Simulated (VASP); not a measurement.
The system is Al.

```
Al
1.0
    -1.57590    1.65692    1.65798
     1.47948   -1.59764    1.50228
     1.61445    1.63620   -1.59870
Al
1
Direct
  0.00000 0.00000 0.00000
```

```yaml
Program: VASP 6.6.1
Task: relaxation of cell and atoms
Functional: PBE
Dispersion: D4
Potentials_or_basis: VASP PAW PBE potentials, release 64 (Al)
Cutoff: 600 eV
k_mesh: 11 × 12 × 12
Occupations: fermi-dirac, width 0.05 eV
Spin: no spin polarisation
```

At the start: pressure 1.2 GPa; volume 16.08 Å³/atom.

Q: How do energy, volume and symmetry change on relaxing?

A: Over 27 steps the energy falls by 121.3 meV/atom and the volume is 15.83 Å³/atom (-1.5 %); space group C2/m (No. 12, to 0.1 Å) before, Fm-3m (No. 225, to 0.1 Å).

Step by step:
| step | energy change (eV) | largest force (eV/Å) | pressure (GPa) | volume (Å³) |
| --- | --- | --- | --- | --- |
| 1 | 0.0000 | 0.0000 | 1.20 | 16.08 |
| 2 | -0.0107 | 0.0000 | -0.60 | 16.35 |
| 3 | -0.0126 | 0.0000 | -1.45 | 16.50 |
| 4 | -0.0167 | 0.0000 | -0.14 | 16.21 |
| 5 | -0.0171 | 0.0000 | 0.36 | 16.11 |
| 6 | -0.0239 | 0.0000 | 0.44 | 16.07 |
| 7 | -0.0582 | 0.0000 | 0.89 | 15.92 |
| 8 | -0.1094 | 0.0000 | 2.19 | 15.49 |
| 9 | -0.1071 | 0.0000 | 3.23 | 15.31 |
| 10 | -0.1101 | 0.0000 | 2.56 | 15.41 |
| 11 | -0.1118 | 0.0000 | 2.16 | 15.47 |
| 12 | -0.1121 | 0.0000 | 1.91 | 15.52 |
| 13 | -0.1139 | 0.0000 | 1.48 | 15.58 |
| 14 | -0.1177 | 0.0000 | 0.25 | 15.78 |
| 15 | -0.1182 | 0.0000 | -1.84 | 16.18 |
| 16 | -0.1192 | 0.0000 | -0.93 | 16.00 |
| 17 | -0.1200 | 0.0000 | -0.68 | 15.95 |
| 18 | -0.1207 | 0.0000 | 0.14 | 15.81 |
| 19 | -0.1209 | 0.0000 | -0.14 | 15.85 |
| 20 | -0.1209 | 0.0000 | -0.10 | 15.85 |
| 21 | -0.1211 | 0.0000 | -0.01 | 15.83 |
| 22 | -0.1212 | 0.0000 | 0.17 | 15.80 |
| 23 | -0.1213 | 0.0000 | 0.03 | 15.82 |
| 24 | -0.1213 | 0.0000 | -0.06 | 15.84 |
| 25 | -0.1213 | 0.0000 | -0.07 | 15.84 |
| 26 | -0.1213 | 0.0000 | -0.07 | 15.84 |
| 27 | -0.1213 | 0.0000 | -0.03 | 15.83 |

Final structure:
```cif
data_structure
_symmetry_space_group_name_H-M 'P 1'
_symmetry_Int_Tables_number 1
_cell_length_a 2.7795
_cell_length_b 2.8287
_cell_length_c 2.8255
_cell_angle_alpha 119.980
_cell_angle_beta 90.005
_cell_angle_gamma 119.493
_cell_volume 15.83
loop_
_atom_site_label
_atom_site_type_symbol
_atom_site_fract_x
_atom_site_fract_y
_atom_site_fract_z
_atom_site_occupancy
Al1 Al 0.00000 0.00000 0.00000 1
```

Timing: the PBE+D4 cell relaxation behind this needed 3 min of wall time on one MPI rank of Intel Xeon 6975P-C (Granite Rapids). The command was `mpirun -np 1 vasp_std > vasp.out`. The host was shared, so the time is rough.
